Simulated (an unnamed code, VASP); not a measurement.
# WSe2 in VASP and in the unnamed code

Contents of INCAR:

```
SYSTEM = WSe2
ALGO = Normal
EDIFF = 1E-6
ENCUT = 520
GGA = PE
ISIF = 2
ISMEAR = 0
LASPH = .True.
LCHARG = .False.
LREAL = .False.
LWAVE = .False.
NBANDS = 35
NELM = 100
PREC = Accurate
SIGMA = 0.05
```

The input KPOINTS:

```
k-points
0
Gamma
  12 12 2
  0 0 0
```

Contents of POSCAR:

```
WSe2
1.0
    3.3206937274      0.0000000000      0.0000000000
   -1.6603468637      2.8758051261      0.0000000000
    0.0000000000      0.0000000000     15.2573262715
W Se
2 4
Direct
    0.3910464693      0.7089156145      0.2500000000
    0.6666666392      0.3333333132      0.7500000000
    0.3333329429      0.6666663808      0.6400199235
    0.5994906388      0.2841570679      0.1400199235
    0.3333329429      0.6666663808      0.8599800765
    0.5994906388      0.2841570679      0.3599800765
```

Input for the unnamed code:

```yaml
crystal:
  lattice:
    - [3.3206937274, 0.0, 0.0]
    - [-1.6603468637, 2.8758051261, 0.0]
    - [0.0, 0.0, 15.2573262715]
  atoms:
    - { symbol: W, position: [0.3910464693, 0.7089156145, 0.25] }
    - { symbol: W, position: [0.6666666392, 0.3333333132, 0.75] }
    - { symbol: Se, position: [0.3333329429, 0.6666663808, 0.6400199235] }
    - { symbol: Se, position: [0.5994906388, 0.2841570679, 0.1400199235] }
    - { symbol: Se, position: [0.3333329429, 0.6666663808, 0.8599800765] }
    - { symbol: Se, position: [0.5994906388, 0.2841570679, 0.3599800765] }
basis:
  ecutwfc: 420
kpoints:
  mp_grid: { grid: [12, 12, 2] }
hamiltonian:
  xc: pbe
scf:
  occupations: { method: gaussian, width: 0.05 }
output:
  forces: true
  stress: true
  eigenvalues: true
```

Change from the starting cell: mode 11 (238.8 1/cm) frozen in, largest displacement -0.200 Å.

Alike in both runs: task single point; functional PBE; k mesh 12 × 12 × 2; occupations gaussian, width 0.05 eV; no spin polarisation.

|  | VASP | unnamed code |
| --- | --- | --- |
| version | VASP 6.6.1 | unnamed code |
| potentials or method | VASP PAW PBE potentials, release 64 (W_sv, Se) | scalar-relativistic, plane waves, PAW |
| plane-wave cutoff (eV) | 520 | 420 |
| valence electrons in the cell | 52 | 92 |

```tsv
	VASP	unnamed code	unnamed code less VASP
gap on the k mesh at the Fermi level (eV)	0.74	0.74	-0.001
least direct gap on the mesh (eV)	0.74	0.74	-0.001
pressure (GPa)	2.9	2.6	-0.25
traceless stress, the component that is largest in VASP (GPa)	-3.16	-3.09	+0.066
rms of the force components (eV/Å)	1.642	1.633	-0.0082
```

Atom by atom the forces differ by 0.022 eV/Å (rms over components). VASP's potentials hold 52 valence electrons a cell and the unnamed code's 92, so a difference there can come from the potentials and not from the codes.

Spin-orbit coupling is off throughout.

Time and hardware:

- unnamed code: 32 s of wall time on 2 threads of an Intel Xeon 6975P-C (Granite Rapids), started by `dft run input.yaml --threads 2 --pin off --max-ram 5120MiB --backend cpu --events-out ev --progress --plain --runs-dir out`.

Each time is that of a single run on a shared host, so it is rough. A run may also have computed things that aren't shown. The unnamed code was a development build.
